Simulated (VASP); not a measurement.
# PtS2 (P-3m1) in VASP: single point with HSE06

Aim: the single point of PtS2 with HSE06.

Program: VASP 6.6.1. These are calculated values, not measurements. Logs are shortened: lines on timing, memory, paths and dates and some standing lists are left out, and cuts for length are marked.

## (1) The cell of the first run

Symmetry: P-3m1, No. 164, trigonal system. Conventional cell: a = 3.699 Å, b = 3.699 Å, c = 5.334 Å, α = 90.00°, β = 90.00°, γ = 120.00°. Pt (site symmetry -3m) has 6 S at 2.43 Å within 3.2 Å. S (site symmetry 3m) has 3 Pt at 2.43 Å and 3 S at 3.15 Å within 3.2 Å.

## (2) Single point, HSE06 (strain +4.1%)

The input, POSCAR:

```
PtS2
1.0
    3.6990104135      0.0000000000      0.0000000000
   -1.8495052068      3.2034369869      0.0000000000
    0.0000000000      0.0000000000      5.3337667400
Pt S
1 2
Direct
    0.0000000000      0.0000000000      0.0000000000
    0.3333333333      0.6666666667      0.2173954514
    0.6666666667      0.3333333333      0.7826045486
```

The input, INCAR.step1:

```
SYSTEM = PtS2
ALGO     = Normal         ! electronic algorithm
EDIFF    = 1E-5           ! SCF threshold, eV
ENCUT    = 520            ! plane-wave cutoff, eV
GGA      = PE             ! functional
ISIF     = 2              ! what is computed and relaxed
ISMEAR   = 0              ! smearing method
KPAR     = 4            
LASPH    = .True.         ! aspherical terms in the spheres
LCHARG   = .False.        ! write CHGCAR
LREAL    = .False.        ! projectors in reciprocal space
LWAVE    = .True.         ! write WAVECAR
NBANDS   = 18             ! bands
NELM     = 100            ! most SCF steps
PREC     = Accurate       ! precision mode
SIGMA    = 0.01           ! smearing width, eV
```

The input, INCAR.step2:

```
SYSTEM = PtS2
ALGO     = Normal         ! electronic algorithm
EDIFF    = 1E-7           ! SCF threshold, eV
ENCUT    = 520            ! plane-wave cutoff, eV
GGA      = PE             ! functional
HFSCREEN = 0.2079         ! screening, 1/A
ISIF     = 2              ! what is computed and relaxed
ISMEAR   = 0              ! smearing method
ISTART   = 1            
KPAR     = 4            
LASPH    = .True.         ! aspherical terms in the spheres
LCHARG   = .False.        ! write CHGCAR
LHFCALC  = .True.         ! exact exchange
LREAL    = .False.        ! projectors in reciprocal space
LWAVE    = .False.        ! write WAVECAR
NBANDS   = 18             ! bands
NELM     = 100            ! most SCF steps
PREC     = Accurate       ! precision mode
PRECFOCK = Normal       
SIGMA    = 0.01           ! smearing width, eV
```

The input, KPOINTS:

```
k-points
0
Gamma
  6 6 4
  0 0 0
```

Potentials or basis: VASP PAW PBE potentials, release 64 (Pt, S).

The run is started by

```console
$ cat potpaw_PBE.64/Pt/POTCAR potpaw_PBE.64/S/POTCAR > POTCAR
$ cp INCAR.step1 INCAR
$ mpirun -np 4 vasp_std > vasp.out
$ cp INCAR.step2 INCAR
$ mpirun -np 4 vasp_std > vasp.out
```

OUTCAR:

```text
SYSTEM = PtS2
   EDIFF = 1E-7
   ENCUT = 520
   GGA = PE
   HFSCREEN = 0.2079
   ISIF = 2
   ISMEAR = 0
   ISTART = 1
   LASPH = .True.
   LHFCALC = .True.
   LREAL = .False.
   NELM = 100
   PREC = Accurate
   PRECFOCK = Normal

 ion  position               nearest neighbor table
   1  0.000  0.000  0.000-   2 2.43   3 2.43   2 2.43   3 2.43   3 2.43   2 2.43
   2  0.333  0.667  0.217-   1 2.43   1 2.43   1 2.43
   3  0.667  0.333  0.783-   1 2.43   1 2.43   1 2.43

  LATTYP: Found a hexagonal cell.
 ALAT       =     3.6990104135
 C/A-ratio  =     1.4419442347

  Lattice vectors:

 A1 = (   3.6990104135,   0.0000000000,   0.0000000000)
 A2 = (  -1.8495052068,   3.2034369869,   0.0000000000)
 A3 = (   0.0000000000,   0.0000000000,   5.3337667400)

Analysis of symmetry for initial positions (statically):
=====================================================================
 Subroutine PRICEL returns:
 Original cell was already a primitive cell.

 Routine SETGRP: Setting up the symmetry group for a
 hexagonal supercell.

 Subroutine GETGRP returns: Found 12 space group operations
 (whereof 12 operations were pure point group operations)
 out of a pool of 24 trial point group operations.

The static configuration has the point symmetry D_3d.

Analysis of symmetry for dynamics (positions and initial velocities):
=====================================================================
 Subroutine PRICEL returns:
 Original cell was already a primitive cell.

 Routine SETGRP: Setting up the symmetry group for a
 hexagonal supercell.

 Subroutine GETGRP returns: Found 12 space group operations
 (whereof 12 operations were pure point group operations)
 out of a pool of 24 trial point group operations.

The dynamic configuration has the point symmetry D_3d.

 Subroutine INISYM returns: Found 12 space group operations
 (whereof 12 operations are pure point group operations),
 and found     1 'primitive' translations

----------------------------------------------------------------------------------------

                                     Primitive cell

  volume of cell :      63.2027

  direct lattice vectors                    reciprocal lattice vectors
     3.699010413  0.000000000  0.000000000     0.270342575  0.156082358  0.000000000
    -1.849505207  3.203436987  0.000000000     0.000000000  0.312164717  0.000000000
     0.000000000  0.000000000  5.333766740     0.000000000  0.000000000  0.187484764

  length of vectors
     3.699010413  3.699010413  5.333766740     0.312164717  0.312164717  0.187484764

  position of ions in fractional coordinates (direct lattice)
     0.000000000  0.000000000  0.000000000
     0.333333333  0.666666667  0.217395451
     0.666666667  0.333333333  0.782604549

  ion indices of the primitive-cell ions
   primitive index   ion index
                 1           1
                 2           2
                 3           3

----------------------------------------------------------------------------------------

 KPOINTS: k-points

Automatic generation of k-mesh.
 Grid dimensions read from file:
 generate k-points for:    6    6    4

 Generating k-lattice:

  Cartesian coordinates                     Fractional coordinates (reciprocal lattice)
     0.045057096  0.026013726  0.000000000     0.166666667 -0.000000000  0.000000000
     0.000000000  0.052027453  0.000000000     0.000000000  0.166666667  0.000000000
     0.000000000  0.000000000  0.046871191     0.000000000  0.000000000  0.250000000

  Length of vectors
     0.052027453  0.052027453  0.046871191

  Shift w.r.t. Gamma in fractional coordinates (k-lattice)
     0.000000000  0.000000000  0.000000000

 Subroutine IBZKPT returns following result:
 ===========================================

 Found     24 irreducible k-points:

 Following reciprocal coordinates:
            Coordinates               Weight
  0.000000  0.000000  0.000000      1.000000
  0.166667  0.000000  0.000000      6.000000
  0.333333  0.000000  0.000000      6.000000
  0.500000  0.000000  0.000000      3.000000
  0.166667  0.166667  0.000000      6.000000
  0.333333  0.166667  0.000000     12.000000
[... 16 lines left out ...]
  0.333333  0.166667  0.500000     12.000000
  0.333333  0.333333  0.500000      2.000000
   k-points           NKPTS =     24   k-points in BZ     NKDIM =    144   number of bands    NBANDS=     18
   number of dos      NEDOS =    301   number of ions     NIONS =      3
   total plane-waves  NPLWV =  31360
   dimension x,y,z NGX =    28 NGY =   28 NGZ =   40
   dimension x,y,z NGXF=    56 NGYF=   56 NGZF=   80
   ions per type =               1   2
   NGX,Y,Z   is equivalent  to a cutoff of  12.58, 12.58, 12.47 a.u.
   NGXF,Y,Z  is equivalent  to a cutoff of  25.17, 25.17, 24.93 a.u.
 SYSTEM =  PtS2
   PREC   = accura    normal or accurate (medium, high low for compatibility)
   ISTART =      1    job   : 0-new  1-cont  2-samecut
   ICHARG =      0    charge: 1-file 2-atom 10-const
   ISPIN  =      1    spin polarized calculation?
   LNONCOLLINEAR =      F non collinear calculations
   LSORBIT =      F    spin-orbit coupling
   LASPH  =      T    aspherical Exc in radial PAW
   ENCUT  =  520.0 eV  38.22 Ry    6.18 a.u.   6.88  6.88  9.92*2*pi/ulx,y,z
   NELM   =    100;   NELMIN=  2; NELMDL=  0     # of ELM steps
   EDIFF  = 0.1E-06   stopping-criterion for ELM
   LREAL  =      F    real-space projection
   EDIFFG = 0.1E-05   stopping-criterion for IOM
   NSW    =      0    number of steps for IOM
   IBRION =     -1    ionic relax: 0-MD 1-quasi-New 2-CG
   NFREE  =      0    steps in history (QN), initial steepest desc. (CG)
   ISIF   =      2    stress and relaxation
   ISYM   =      3    0-nonsym 1-usesym 2-fastsym
   POTIM  = 0.5000    time-step for ionic-motion
   TEBEG  =    0.0;   TEEND  =   0.0 temperature during run
   PSTRESS=    0.0 pullay stress
   NELECT =      22.0000    total number of electrons
   NUPDOWN=      -1.0000    fix difference up-down
   EMIN   =  10.00;   EMAX   =-10.00  energy-range for DOS
   EFERMI =   0.00;   METHOD = LEGACY
   ISMEAR =     0;   SIGMA  =   0.01  broadening in eV -4-tet -1-fermi 0-gaus
   EFERMI_NEDOS =   21; number of points for ismear=-14 and -15
   IALGO  =     38    algorithm
   IMIX   =      1    mixing-type and parameters
     AMIX     =   0.40;   BMIX     =  1.00
     AMIX_MAG =   1.60;   BMIX_MAG =  1.00
  volume/ion in A,a.u.               =      21.07       142.17
  Fermi-wavevector in a.u.,A,eV,Ry     =   1.151606  2.176219 18.043988  1.326196
  Thomas-Fermi vector in A             =   2.288262
   LORBIT       =      0    0 simple, 1 ext, 2 COOP (PROOUT), +10 PAW based schemes
   GGA     = PE    functional components
   LHFCALC =     T    Hartree Fock is set to
   PRECFOCK=normal    Normal, Fast or Accurate (Low or Medium for compatibility)
   ENCUT4O =  -1.0   cutoff for four orbital integrals eV
   NKREDX  =     1    reduce k-point grid by
   NKREDY  =     1    reduce k-point grid by
   NKREDZ  =     1    reduce k-point grid by
   AEXX    =    0.2500 exact exchange contribution
   HFSCREEN=    0.2079 screening length (either q_TF or 0.3 A-1)
   HFSCREENC=   0.2079 screening length for correlation (either q_TF or 0.3 A-1)
   ENCUTFOCK=  -1.0 apply spherical cutoff to Coloumb kernel
   IVDW    =     0    specifies the selected vdW correction
   LEPSILON=     F    determine dielectric tensor
   LRPA    =     F    only Hartree local field effects (RPA)
 non-spin polarized calculation
 Gauss-broadening in eV      SIGMA  =   0.01
  energy-cutoff  :      520.00
  volume of cell :       63.20
 maximum number of plane-waves:      1719
  NGX = 24; NGY = 24; NGZ = 30

 number of electron      22.0000000 magnetization

 Free energy of the ion-electron system (eV)
  ---------------------------------------------------
  ext. energy  EPLUGINS =         0.00000000
  ---------------------------------------------------
  free energy    TOTEN  =       -18.49194168 eV

  energy without entropy =      -18.49194168  energy(sigma->0) =      -18.49194168

 E-fermi :   4.3422     XC(G=0):  -8.1292

 val. band max:        4.2915383894   @ k =   0.1667   0.0000   0.0000
 cond. band min:       5.8222210892   @ k =   0.0000   0.3333   0.2500
 fundamental gap:      1.5306826997
 Fermi energy:         4.3421729144

 k-point     1 :       0.0000    0.0000    0.0000
  band No.  band energies     occupation
      1     -11.6730      2.00000
      2      -8.8366      2.00000
      3      -2.4433      2.00000
      4      -2.4433      2.00000
      5      -2.3031      2.00000
      6       0.1895      2.00000
[... 10 lines left out ...]
     17      13.3083      0.00000
     18      16.3950      0.00000

 k-point     2 :       0.1667    0.0000    0.0000
  band No.  band energies     occupation
      1     -11.3433      2.00000
      2      -9.0060      2.00000
      3      -2.2322      2.00000
      4      -2.2006      2.00000
      5      -1.9659      2.00000
      6      -0.2005      2.00000
[... 10 lines left out ...]
     17      14.2833      0.00000
     18      15.5695      0.00000

 k-point     3 :       0.3333    0.0000    0.0000
  band No.  band energies     occupation
      1     -10.5282      2.00000
      2      -9.3543      2.00000
      3      -2.3298      2.00000
      4      -1.7257      2.00000
      5      -1.0746      2.00000
      6      -0.8739      2.00000
[... 10 lines left out ...]
     17      14.4636      0.00000
     18      14.6657      0.00000

 k-point     4 :       0.5000    0.0000    0.0000
  band No.  band energies     occupation
      1      -9.8378      2.00000
      2      -9.7037      2.00000
      3      -3.0147      2.00000
      4      -1.5761      2.00000
      5      -0.7536      2.00000
      6       0.0995      2.00000
[... 375 lines left out ...]
      4      -1.9417      2.00000
      5      -1.3475      2.00000
      6      -0.4041      2.00000
[... 10 lines left out ...]
     17      14.6129      0.00000
     18      14.6584      0.00000

 k-point    23 :       0.3333    0.1667    0.5000
  band No.  band energies     occupation
      1      -9.9046      2.00000
      2      -9.6042      2.00000
      3      -2.7014      2.00000
      4      -1.8399      2.00000
      5      -1.0687      2.00000
      6      -0.2135      2.00000
[... 10 lines left out ...]
     17      14.6190      0.00000
     18      15.7415      0.00000

 k-point    24 :       0.3333    0.3333    0.5000
  band No.  band energies     occupation
      1      -9.6447      2.00000
      2      -9.6447      2.00000
      3      -2.0373      2.00000
      4      -1.9435      2.00000
      5      -1.9435      2.00000
      6      -0.0248      2.00000
[... 10 lines left out ...]
     17      13.5153      0.00000
     18      15.8688      0.00000

------------------------ aborting loop because EDIFF is reached ----------------------------------------

  FORCE on cell =-STRESS in cart. coord.  units (eV):
  Direction    XX          YY          ZZ          XY          YZ          ZX
  --------------------------------------------------------------------------------------
  -------------------------------------------------------------------------------------
  Total       -4.5144728     -4.5144728     -0.7064099      0.0000000      0.0000000      0.0000000
  in kB     -114.4410571   -114.4410571    -17.9073606      0.0000000      0.0000000      0.0000000
  external PRESSURE =     -82.2631583 kB  Pullay stress =       0.0000000 kB

 VOLUME and BASIS-vectors are now :
 -----------------------------------------------------------------------------
  energy-cutoff  :      520.00
  volume of cell :       63.20
      direct lattice vectors                 reciprocal lattice vectors
     3.699010413  0.000000000  0.000000000     0.270342575  0.156082358  0.000000000
    -1.849505207  3.203436987  0.000000000     0.000000000  0.312164717  0.000000000
     0.000000000  0.000000000  5.333766740     0.000000000  0.000000000  0.187484764

 POSITION                                       TOTAL-FORCE (eV/Angst)
 -----------------------------------------------------------------------------------
      0.00000      0.00000      0.00000         0.000000      0.000000      0.000000
     -0.00000      2.13562      1.15954        -0.000000      0.000000     -0.386234
      1.84951      1.06781      4.17423        -0.000000     -0.000000      0.386234
 -----------------------------------------------------------------------------------
    total drift:                               -0.000000     -0.000000     -0.000000

  FREE ENERGIE OF THE ION-ELECTRON SYSTEM (eV)
  ---------------------------------------------------
  free  energy   TOTEN  =       -18.4919416831 eV

  energy  without entropy=      -18.4919416831  energy(sigma->0) =      -18.49194168
```

Run time: 23 min. Hardware: 4 MPI ranks of Intel Xeon Platinum 8259CL at 2.50GHz (Skylake/Cascade Lake), shared host; peak memory 0.3 GiB.

What came out:

* Free energy: -18.4919 eV
* Pressure: -8.2 GPa
* Largest force: 0.386 eV/Å
* Band gap on the k mesh: 1.53 eV (least direct gap 2.03 eV)

Forces in eV/Å, atoms in the order of the input:
```
Pt   0.000  0.000  0.000
S    0.000  0.000 -0.386
S    0.000  0.000  0.386
```

Caveat: the cell differs from its parent crystal (strain +4.1%); the stress differs along the axes, from -11 to -2 GPa; the PAW data sets were made with another functional, which shifts forces and pressure a little; spin-orbit coupling is left out, which moves the levels of the heavy elements; this functional lacks dispersion, which binds layers or chains, so the pressure and a relaxed spacing across them are unreliable.
